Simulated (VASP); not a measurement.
A run of VASP 6.6.1:

The input INCAR:

```
PREC = Accurate
ENCUT = 500
EDIFF = 1E-6
ISMEAR = 0
SIGMA = 0.02
LREAL = False
LASPH = True
NELM = 120
ALGO = Normal
ISIF = 2
LWAVE = False
LCHARG = False
NBANDS = 11
GGA_COMPAT = False
```

KPOINTS

```
regular mesh
0
Gamma
  12 12 12
```

Contents of POSCAR:

```
Si
1.0
    0.0000000000      2.7007567427      2.7007567427
    2.7007567427      0.0000000000      2.7007567427
    2.7007567427      2.7007567427      0.0000000000
Si
2
Direct
    0.5000000000      0.5000000000      0.5000000000
    0.7500000000      0.7500000000      0.7500000000
```

Potentials or basis: VASP PAW LDA potentials, release 64 (Si).

The run is started by

```bash
$ cat potpaw_LDA.64/Si/POTCAR > POTCAR
$ mpirun -np 1 vasp_std > vasp.out
```

Hardware: 1 thread of Intel(R) Xeon(R) Processor (Emerald Rapids), with other jobs on the host.

Q: How long does it take, and how much memory?

A: Run time: 24 s on 1 thread of Intel(R) Xeon(R) Processor (Emerald Rapids), on a shared host, peak memory 0.14 GiB. Counts: scf iterations 11, k points 72.
